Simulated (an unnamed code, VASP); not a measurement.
# InAs in VASP and in the unnamed code

```
In As
1.0
    -0.00016   -3.04365   -3.04467
    -0.00196    3.04391   -3.04493
     6.08597   -0.00180    0.00212
In As
2 2
Direct
  0.49999 0.50002 0.50012
  0.00008 0.99974 0.00006
  0.99990 0.49986 0.24992
  0.50003 0.00038 0.74990
```

Alike in both runs: functional PBEsol; k mesh 8 × 8 × 6; occupations gaussian, width 0.15 eV; no spin polarisation.

The unnamed code relaxed the structure, and its values are those at the end. VASP's run is a single point on that final structure, the one shown.

|  | VASP | unnamed code |
| --- | --- | --- |
| version | VASP 6.6.1 | unnamed code |
| potentials or method | VASP PAW PBE potentials, release 64 (In_d, As) | scalar-relativistic, plane waves, PAW |
| plane-wave cutoff (eV) | 500 | 420 |
| valence electrons in the cell | 36 | 56 |

The unnamed code gave:

* gap on the k mesh at the Fermi level (eV): none
* pressure (GPa): 0.0
* rms of the force components (eV/Å): 0.005

**Question.** Which values does VASP return?

**Answer.** gap on the k mesh at the Fermi level (eV): none; pressure (GPa): 0.1; rms of the force components (eV/Å): 0.005.

VASP's potentials were made for PBE, not for PBEsol. A gap of «none» marks a metal or a gap that the smearing closes. With one functional, cell and mesh, what is left measures potentials, basis and numerics. VASP's potentials hold 36 valence electrons a cell and the unnamed code's 56, so a difference there can come from the potentials and not from the codes.

Cost of the runs:

- unnamed code: 155 s of wall time on 2 threads of an Arm Neoverse V2, started by `dft run input.yaml --threads 2 --pin off --max-ram 5120MiB --backend cpu --events-out ev --progress --plain --runs-dir out`.

Each run was timed once on a shared host, so it is rough. The unnamed code's time covers its whole relaxation, of 5 steps. The unnamed code was a development build. These times show the scale of the cost.
